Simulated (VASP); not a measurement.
# Be2ZnSe3 (I-4m2) in VASP: settings compared

Aim: see how the results for Be2ZnSe3 move with the level of theory and the settings. Levels: LDA, PBE. Tasks: single point, relaxation of cell and atoms.

All numbers are computed with VASP 6.6.1; they aren't measurements. Logs are shortened: lines on timing, memory, paths and dates and some standing lists are left out, and cuts for length are marked.

## Step 1: The cell of the first run

The structure is tetragonal, space group I-4m2 (No. 119). The conventional cell has a = 3.774 Å, b = 3.774 Å, c = 16.257 Å, α = 90.00°, β = 90.00°, γ = 90.00°. Be (site symmetry 2mm) has 4 Se at 2.26 to 2.27 Å within 3.0 Å. Within 3.2 Å of Zn (site symmetry -4m2) lie 4 Se at 2.44 Å. Se (site symmetry 2mm) has 2 Be at 2.26 Å and 2 Zn at 2.44 Å within 3.0 Å. Within 3.0 Å of Se (site symmetry -4m2) lie 4 Be at 2.27 Å.

## Step 2: Single point, LDA

INCAR reads:

```
SYSTEM = Be2ZnSe3
PREC     = Accurate       ! precision mode
ENCUT    = 520            ! plane-wave cutoff, eV
EDIFF    = 1E-7           ! SCF threshold, eV
ISMEAR   = 0              ! smearing method
SIGMA    = 0.02           ! smearing width, eV
LREAL    = .FALSE.        ! projectors in reciprocal space
LASPH    = .TRUE.         ! aspherical terms in the spheres
NELM     = 60             ! most SCF steps
ALGO     = Normal         ! electronic algorithm
ISIF     = 2              ! what is computed and relaxed
LWAVE    = .FALSE.        ! write WAVECAR
LCHARG   = .FALSE.        ! write CHGCAR
NBANDS   = 26             ! bands
```

KPOINTS reads:

```
Automatic mesh
0
G
  8 8 8
  0 0 0
```

POSCAR reads:

```
Be2ZnSe3
1.0
   -1.8871845406      1.8871845406      8.1287059405
    1.8871845406     -1.8871845406      8.1287059405
    1.8871845406      1.8871845406     -8.1287059405
Be Zn Se
2 1 3
Direct
    0.8279989960      0.8279989960      0.0000000000
    0.1720010040      0.1720010040      0.0000000000
    0.5000000000      0.5000000000      0.0000000000
    0.4045472051      0.9045472051      0.5000000000
    0.0954527949      0.5954527949      0.5000000000
    0.7500000000      0.2500000000      0.5000000000
```

Potentials or basis: VASP PAW LDA potentials, release 64 (Be, Zn, Se).

Command:

```
> cat potpaw_LDA.64/Be/POTCAR potpaw_LDA.64/Zn/POTCAR potpaw_LDA.64/Se/POTCAR > POTCAR
> mpirun -np 1 vasp_std > vasp.out
```

OUTCAR:

```text
SYSTEM = Be2ZnSe3
   PREC = Accurate
   ENCUT = 520
   EDIFF = 1E-7
   ISMEAR = 0
   LREAL = .FALSE.
   LASPH = .TRUE.
   NELM = 60
   ISIF = 2

 ion  position               nearest neighbor table
   1  0.828  0.828  0.000-   4 2.26   4 2.26   6 2.27   6 2.27
   2  0.172  0.172  0.000-   5 2.26   5 2.26   6 2.27   6 2.27
   3  0.500  0.500  0.000-   5 2.44   4 2.44   5 2.44   4 2.44
   4  0.405  0.905  0.500-   1 2.26   1 2.26   3 2.44   3 2.44
   5  0.095  0.595  0.500-   2 2.26   2 2.26   3 2.44   3 2.44
   6  0.750  0.250  0.500-   1 2.27   2 2.27   1 2.27   2 2.27

  LATTYP: Found a body centered tetragonal cell.
 ALAT       =     3.7743690812
 C/A-ratio  =     4.3073190595

  Lattice vectors:

 A1 = (  -1.8871845406,   1.8871845406,   8.1287059405)
 A2 = (   1.8871845406,  -1.8871845406,   8.1287059405)
 A3 = (   1.8871845406,   1.8871845406,  -8.1287059405)

Analysis of symmetry for initial positions (statically):
=====================================================================
 Subroutine PRICEL returns:
 Original cell was already a primitive cell.

 Routine SETGRP: Setting up the symmetry group for a
 body centered tetragonal supercell.

 Subroutine GETGRP returns: Found  8 space group operations
 (whereof  8 operations were pure point group operations)
 out of a pool of 16 trial point group operations.

The static configuration has the point symmetry D_2d.

Analysis of symmetry for dynamics (positions and initial velocities):
=====================================================================
 Subroutine PRICEL returns:
 Original cell was already a primitive cell.

 Routine SETGRP: Setting up the symmetry group for a
 body centered tetragonal supercell.

 Subroutine GETGRP returns: Found  8 space group operations
 (whereof  8 operations were pure point group operations)
 out of a pool of 16 trial point group operations.

The dynamic configuration has the point symmetry D_2d.

 Subroutine INISYM returns: Found  8 space group operations
 (whereof  8 operations are pure point group operations),
 and found     1 'primitive' translations

----------------------------------------------------------------------------------------

                                     Primitive cell

  volume of cell :     115.8004

  direct lattice vectors                    reciprocal lattice vectors
    -1.887184541  1.887184541  8.128705940     0.000000000  0.264944943  0.061510406
     1.887184541 -1.887184541  8.128705940     0.264944943  0.000000000  0.061510406
     1.887184541  1.887184541 -8.128705940     0.264944943  0.264944943  0.000000000

  length of vectors
     8.555629214  8.555629214  8.555629214     0.271991457  0.271991457  0.374688731

  position of ions in fractional coordinates (direct lattice)
     0.827998996  0.827998996  0.000000000
     0.172001004  0.172001004  0.000000000
     0.500000000  0.500000000  0.000000000
     0.404547205  0.904547205  0.500000000
     0.095452795  0.595452795  0.500000000
     0.750000000  0.250000000  0.500000000

  ion indices of the primitive-cell ions
   primitive index   ion index
                 1           1
                 2           2
                 3           3
                 4           4
                 5           5
                 6           6

----------------------------------------------------------------------------------------

 KPOINTS: Automatic mesh

Automatic generation of k-mesh.
 Grid dimensions read from file:
 generate k-points for:    8    8    8

 Generating k-lattice:

  Cartesian coordinates                     Fractional coordinates (reciprocal lattice)
     0.000000000  0.033118118  0.007688801     0.125000000  0.000000000  0.000000000
     0.033118118  0.000000000  0.007688801     0.000000000  0.125000000  0.000000000
     0.033118118  0.033118118  0.000000000     0.000000000  0.000000000  0.125000000

  Length of vectors
     0.033998932  0.033998932  0.046836091

  Shift w.r.t. Gamma in fractional coordinates (k-lattice)
     0.000000000  0.000000000  0.000000000

 Subroutine IBZKPT returns following result:
 ===========================================

 Found     59 irreducible k-points:

 Following reciprocal coordinates:
            Coordinates               Weight
  0.000000  0.000000  0.000000      1.000000
  0.125000 -0.000000  0.000000      8.000000
  0.250000 -0.000000  0.000000      8.000000
  0.375000 -0.000000  0.000000      8.000000
  0.500000 -0.000000  0.000000      4.000000
  0.125000  0.125000  0.000000      8.000000
[... 16 lines left out ...]
  0.250000  0.125000  0.125000     16.000000
  0.375000  0.125000  0.125000      8.000000
 [... further k-points ...]
   k-points           NKPTS =     59   k-points in BZ     NKDIM =     59   number of bands    NBANDS=     26
   number of dos      NEDOS =    301   number of ions     NIONS =      6
   total plane-waves  NPLWV = 262144
   dimension x,y,z NGX =    64 NGY =   64 NGZ =   64
[... 72 lines left out ...]
      2     -10.1591      2.00000
      3      -9.8746      2.00000
      4      -4.0660      2.00000
      5      -4.0101      2.00000
      6      -4.0101      2.00000
[... 18 lines left out ...]
     25       7.8144      0.00000
     26      11.3640      0.00000

 k-point     2 :       0.1250   -0.0000    0.0000
  band No.  band energies     occupation
      1     -10.9628      2.00000
      2     -10.1419      2.00000
      3      -9.8238      2.00000
      4      -4.0461      2.00000
      5      -4.0063      2.00000
      6      -4.0060      2.00000
[... 18 lines left out ...]
     25       8.2996      0.00000
     26      10.1542      0.00000

 k-point     3 :       0.2500   -0.0000    0.0000
  band No.  band energies     occupation
      1     -10.7045      2.00000
      2     -10.0817      2.00000
      3      -9.7424      2.00000
      4      -4.0340      2.00000
      5      -3.9960      2.00000
      6      -3.9525      2.00000
[... 18 lines left out ...]
     25       9.2337      0.00000
     26       9.6472      0.00000

 k-point     4 :       0.3750   -0.0000    0.0000
  band No.  band energies     occupation
      1     -10.3423      2.00000
      2     -10.0023      2.00000
      3      -9.7670      2.00000
      4      -4.0252      2.00000
      5      -3.9860      2.00000
      6      -3.8950      2.00000
[... 18 lines left out ...]
     25       9.1748      0.00000
     26       9.9694      0.00000

 k-point     5 :       0.5000   -0.0000    0.0000
  band No.  band energies     occupation
      1     -10.0123      2.00000
      2      -9.9737      2.00000
      3      -9.9487      2.00000
      4      -4.0193      2.00000
      5      -3.9818      2.00000
      6      -3.8848      2.00000
[... 18 lines left out ...]
     25       9.1132      0.00000
     26       9.8233      0.00000

 k-point     6 :       0.1250    0.1250    0.0000
  band No.  band energies     occupation
      1     -10.8641      2.00000
      2     -10.1528      2.00000
      3      -9.7513      2.00000
      4      -4.0300      2.00000
      5      -4.0155      2.00000
      6      -3.9804      2.00000
[... 427 lines left out ...]
 k-point    21 :       0.5000    0.5000    0.0000
  band No.  band energies     occupation
      1      -9.6087      2.00000
      2      -9.5880      2.00000
      3      -9.5524      2.00000
      4      -4.0162      2.00000
      5      -3.9056      2.00000
      6      -3.8319      2.00000
[... 18 lines left out ...]
     25      10.7871      0.00000
     26      11.1347      0.00000

 k-point    22 :       0.1250    0.1250    0.1250
  band No.  band energies     occupation
      1     -10.4023      2.00000
      2      -9.9152      2.00000
      3      -9.6586      2.00000
      4      -4.0273      2.00000
      5      -3.9632      2.00000
      6      -3.8690      2.00000
[... 18 lines left out ...]
     25       9.8740      0.00000
     26      10.0527      0.00000

 k-point    23 :       0.2500    0.1250    0.1250
  band No.  band energies     occupation
      1     -10.0866      2.00000
      2      -9.8248      2.00000
      3      -9.6445      2.00000
      4      -4.0148      2.00000
      5      -3.9321      2.00000
      6      -3.9043      2.00000
[... 18 lines left out ...]
     25       9.8547      0.00000
     26      10.3161      0.00000

 k-point    24 :       0.3750    0.1250    0.1250
  band No.  band energies     occupation
      1      -9.8205      2.00000
      2      -9.7913      2.00000
      3      -9.7625      2.00000
      4      -3.9971      2.00000
      5      -3.9403      2.00000
      6      -3.9118      2.00000
[... 18 lines left out ...]
     25       9.9314      0.00000
     26      10.4322      0.00000

 [... further k-points ...]

------------------------ aborting loop because EDIFF is reached ----------------------------------------

  FORCE on cell =-STRESS in cart. coord.  units (eV):
  Direction    XX          YY          ZZ          XY          YZ          ZX
  --------------------------------------------------------------------------------------
  -------------------------------------------------------------------------------------
  Total       -3.1032371     -3.1032371     -3.3530817      0.0000000      0.0000000      0.0000000
  in kB      -42.9353891    -42.9353891    -46.3921579      0.0000000      0.0000000      0.0000000
  external PRESSURE =     -44.0876454 kB  Pullay stress =       0.0000000 kB

 VOLUME and BASIS-vectors are now :
 -----------------------------------------------------------------------------
  energy-cutoff  :      520.00
  volume of cell :      115.80
      direct lattice vectors                 reciprocal lattice vectors
    -1.887184541  1.887184541  8.128705940     0.000000000  0.264944943  0.061510406
     1.887184541 -1.887184541  8.128705940     0.264944943  0.000000000  0.061510406
     1.887184541  1.887184541 -8.128705940     0.264944943  0.264944943  0.000000000

 POSITION                                       TOTAL-FORCE (eV/Angst)
 -----------------------------------------------------------------------------------
      0.00000      0.00000     13.46112        -0.000000      0.000000      0.007801
      0.00000      0.00000      2.79629        -0.000000      0.000000     -0.007801
      0.00000      0.00000      8.12871        -0.000000      0.000000      0.000000
      1.88718      0.00000      6.57689         0.000000     -0.000000      0.181424
      1.88718      0.00000      1.55182         0.000000     -0.000000     -0.181424
     -0.00000      1.88718      4.06435        -0.000000      0.000000      0.000000
 -----------------------------------------------------------------------------------
    total drift:                                0.000000     -0.000000      0.000000

  FREE ENERGIE OF THE ION-ELECTRON SYSTEM (eV)
  ---------------------------------------------------
  free  energy   TOTEN  =       -27.1502086338 eV

  energy  without entropy=      -27.1502086338  energy(sigma->0) =      -27.15020863
```

It took 7.8 min on 1 thread of AMD EPYC 9R45 (Zen 5), shared host; peak memory 0.48 GiB.

What came out:

```
Free energy            : -27.1502 eV
Pressure               : -4.4 GPa
Largest force          : 0.181 eV/Å
Band gap on the k mesh : 2.49 eV
```

Forces on the atoms (eV/Å):
```
Be   0.000  0.000  0.008
Be   0.000  0.000 -0.008
Zn   0.000  0.000  0.000
Se   0.000  0.000  0.181
Se   0.000  0.000 -0.181
Se   0.000  0.000  0.000
```

Levels at points of the mesh, in eV from the valence-band top:
```
           k point  band 15  band 16  band 17  band 18  band 19  band 20
(0.00, 0.00, 0.00)    -0.26     0.00     0.00     2.49     2.79     3.36
(0.50, 0.00, 0.00)    -1.45    -1.10    -0.46     3.14     4.26     4.42
(0.50, 0.50, 0.00)    -2.92    -2.49    -2.47     2.52     3.34     4.24
(0.50, 0.50, 0.50)    -1.23    -0.52    -0.52     2.51     3.64     3.94
```

Caveat: the cell stands under tension. A k mesh can miss the band edges.

## Step 3: Single point, PBE

INCAR reads:

```
SYSTEM = Be2ZnSe3
ALGO     = Normal         ! electronic algorithm
EDIFF    = 1E-6           ! SCF threshold, eV
ENCUT    = 520            ! plane-wave cutoff, eV
GGA      = PE             ! functional
ISIF     = 2              ! what is computed and relaxed
ISMEAR   = 0              ! smearing method
LASPH    = .True.         ! aspherical terms in the spheres
LCHARG   = .False.        ! write CHGCAR
LREAL    = .False.        ! projectors in reciprocal space
LWAVE    = .False.        ! write WAVECAR
NBANDS   = 46             ! bands
NELM     = 80             ! most SCF steps
PREC     = Accurate       ! precision mode
SIGMA    = 0.1            ! smearing width, eV
```

KPOINTS reads:

```
k-points
0
Gamma
  4 2 4
  0 0 0
```

POSCAR reads:

```
Be2ZnSe3
1.0
    3.7743690812      0.0000000000      0.0000000000
    0.0000000000     -7.5487381625      0.0000000000
   -1.8871845406      1.8871845406     -8.1287059405
Be Zn Se
4 2 6
Direct
    0.1720010040      0.5860005020      0.3440020081
    0.1720010040      0.0860005020      0.3440020081
    0.8279989960      0.9139994980      0.6559979919
    0.8279989960      0.4139994980      0.6559979919
    0.5000000000      0.7500000000      0.0000000000
    0.5000000000      0.2500000000      0.0000000000
    0.0954527949      0.7977263974      0.1909055898
    0.0954527949      0.2977263974      0.1909055898
    0.4045472051      0.9522736026      0.8090944102
    0.4045472051      0.4522736026      0.8090944102
    0.7500000000      0.6250000000      0.5000000000
    0.7500000000      0.1250000000      0.5000000000
```

Potentials or basis: VASP PAW PBE potentials, release 64 (Be, Zn, Se).

Command:

```
> cat potpaw_PBE.64/Be/POTCAR potpaw_PBE.64/Zn/POTCAR potpaw_PBE.64/Se/POTCAR > POTCAR
> mpirun -np 1 vasp_std > vasp.out
```

Run time: 1.8 min. Hardware: 1 thread of AMD EPYC 9R45 (Zen 5), shared host; peak memory 0.34 GiB.

Results (log left out):

- Free energy: -47.0576 eV
- Pressure: 0.3 GPa
- Largest force: 0.044 eV/Å
- Band gap on the k mesh: 2.64 eV

Forces in eV/Å, atoms in the order of the input:
```
Be   0.000  0.000  0.002
Be   0.000  0.000  0.002
Be   0.000  0.000 -0.002
Be   0.000  0.000 -0.002
Zn   0.000  0.000  0.000
Zn   0.000  0.000  0.000
Se   0.000  0.000 -0.044
Se   0.000  0.000 -0.044
Se   0.000  0.000  0.044
Se   0.000  0.000  0.044
Se   0.000  0.000  0.000
Se   0.000  0.000  0.000
```

Stress tensor (GPa, compression positive):
```
 0.50  0.00  0.00
 0.00  0.50  0.00
 0.00  0.00 -0.08
```

Levels at points of the mesh, in eV from the valence-band top:
```tsv
k point	band 31	band 32	band 33	band 34	band 35	band 36	band 37	band 38
(0.00, 0.00, 0.00)	-0.46	-0.26	0.00	0.00	2.66	2.91	3.26	3.48
(0.50, 0.00, 0.00)	-1.46	-1.45	-1.09	-0.46	2.67	3.26	3.45	4.35
(0.00, 0.50, 0.00)	-0.99	-0.99	-0.21	-0.21	3.73	3.73	3.86	3.86
(0.50, 0.50, 0.00)	-1.88	-1.88	-1.61	-1.61	3.45	3.45	4.09	4.09
(0.00, 0.00, 0.50)	-1.09	-0.51	-0.51	-0.46	2.64	3.26	3.76	4.03
(0.00, 0.50, 0.50)	-0.64	-0.64	-0.38	-0.38	3.36	3.36	3.60	3.60
```

Caveat: the k points lie up to 0.43 Å⁻¹ apart. A k mesh can miss the band edges.

## Step 4: Relaxation of cell and atoms, PBE

This run uses another cell than the first one, of 18.99 Å³/atom.

INCAR reads:

```
SYSTEM = Be2ZnSe3
PREC = Accurate
ENCUT = 600
EDIFF = 1E-6
ISMEAR = 0
SIGMA = 0.1
LREAL = .FALSE.
LASPH = .TRUE.
NELM = 60
ALGO = Normal
ISIF = 3
LWAVE = .FALSE.
LCHARG = .FALSE.
GGA = PE
IBRION = 2
NSW = 90
EDIFFG = -0.04
```

KPOINTS reads:

```
regular mesh
0
G
  6 6 6
  0 0 0
```

POSCAR reads:

```
Be2ZnSe3
1.0
   -1.8863858900      1.8863858900      8.0032575100
    1.8863858900     -1.8863858900      8.0032575100
    1.8863858900      1.8863858900     -8.0032575100
Be Zn Se
2 1 3
Direct
    0.8333333300      0.8333333300      0.0000000000
    0.1666666700      0.1666666700      0.0000000000
    0.5000000000      0.5000000000      0.0000000000
    0.4166666700      0.9166666700      0.5000000000
    0.0833333300      0.5833333300      0.5000000000
    0.7500000000      0.2500000000      0.5000000000
```

Command:

```
> cat potpaw_PBE.64/Be/POTCAR potpaw_PBE.64/Zn/POTCAR potpaw_PBE.64/Se/POTCAR > POTCAR
> mpirun -np 1 vasp_std > vasp.out
```

Run time: 24 min. Hardware: 1 thread of AMD EPYC 9R45 (Zen 5), shared host; peak memory 0.75 GiB.

Results (log left out):

| Item | Value |
| --- | --- |
| Free energy | -23.5831 eV |
| Relaxed volume | 19.35 Å³/atom |
| Relaxed cell | a = 8.547 Å, b = 8.547 Å, c = 8.547 Å, α = 154.44°, β = 154.44°, γ = 36.46° |
| Space group after relaxing (to 0.1 Å) | I-4m2 (No. 119) |
| Energy gained by relaxing | 71.3 meV/atom |
| Ionic steps | 7 |
| Pressure after relaxing | 0.0 GPa |
| Largest force after relaxing | 0.009 eV/Å |
| Band gap on the k mesh | 2.64 eV (least direct gap 2.66 eV) |

Forces in eV/Å, atoms in the order of the input:
```
Be   0.000  0.000  0.007
Be   0.000  0.000 -0.007
Zn   0.000  0.000  0.000
Se   0.000  0.000 -0.009
Se   0.000  0.000  0.009
Se   0.000  0.000  0.000
```

Stress tensor (GPa, compression positive):
```
-0.03  0.00  0.00
 0.00 -0.03  0.00
 0.00  0.00  0.10
```

Step by step:
| step | energy change (eV) | largest force (eV/Å) | pressure (GPa) | volume (Å³) |
| --- | --- | --- | --- | --- |
| 1 | 0.0000 | 2.1411 | 3.02 | 113.92 |
| 2 | -0.3055 | 0.6639 | -1.65 | 119.93 |
| 3 | -0.3128 | 0.4696 | -2.30 | 121.04 |
| 4 | -0.3943 | 0.4454 | -0.42 | 117.12 |
| 5 | -0.4053 | 0.4309 | 0.59 | 115.26 |
| 6 | -0.4242 | 0.1707 | 0.22 | 115.75 |
| 7 | -0.4279 | 0.0092 | 0.01 | 116.09 |

Final structure:
```
Be Zn Se
1.0
    -1.89082    1.89082    8.11765
     1.89082   -1.89082    8.11765
     1.89082    1.89082   -8.11765
Be Zn Se
2 1 3
Direct
  0.82792 0.82792 0.00000
  0.17208 0.17208 0.00000
  0.50000 0.50000 0.00000
  0.40447 0.90447 0.50000
  0.09553 0.59553 0.50000
  0.75000 0.25000 0.50000
```

Levels at points of the mesh, in eV from the valence-band top:
| k point | band 15 | band 16 | band 17 | band 18 | band 19 | band 20 |
| --- | --- | --- | --- | --- | --- | --- |
| (0.00, 0.00, 0.00) | -0.25 | 0.00 | 0.00 | 2.66 | 2.92 | 3.48 |
| (0.50, 0.00, 0.00) | -1.45 | -1.07 | -0.46 | 3.26 | 4.34 | 4.50 |
| (0.50, 0.50, 0.00) | -2.87 | -2.45 | -2.43 | 2.70 | 3.47 | 4.41 |
| (0.50, 0.50, 0.50) | -1.23 | -0.51 | -0.51 | 2.64 | 3.75 | 4.03 |

## Step 5: The runs side by side

| task | level | potentials or basis | cell | k mesh | cutoff (eV) | smearing | gap on the mesh (eV) | pressure (GPa) | largest force (eV/Å) |
| --- | --- | --- | --- | --- | --- | --- | --- | --- | --- |
| single point | LDA | VASP PAW LDA potentials, release 64 (Be, Zn, Se) | a = 8.556 Å, angles 154.5, 154.5, 36.4°, 6 atoms, atomic positions A | 8 × 8 × 8 | 520 | gaussian 0.02 eV | 2.49 | -4.4 | 0.18 |
| single point | PBE | VASP PAW PBE potentials, release 64 (Be, Zn, Se) | a = 3.774, b = 7.549, c = 8.556 Å, angles 102.7, 102.7, 90.0°, 12 atoms, atomic positions B | 4 × 2 × 4 | 520 | gaussian 0.1 eV | 2.64 | 0.3 | 0.04 |
| relaxation of cell and atoms | PBE | VASP PAW PBE potentials, release 64 (Be, Zn, Se) | relaxed from a = 8.436 Å, angles 154.2, 154.2, 36.9°, 6 atoms, atomic positions C | 6 × 6 × 6 | 600 | gaussian 0.1 eV | 2.64 | 0.0 | 0.01 |

Alike in all rows: no spin polarisation.

Caveats: some runs use coarse meshes; the cell stands under tension (at least some runs).

Total energies depend on the potentials used, so only differences within one code and one set of settings carry meaning.
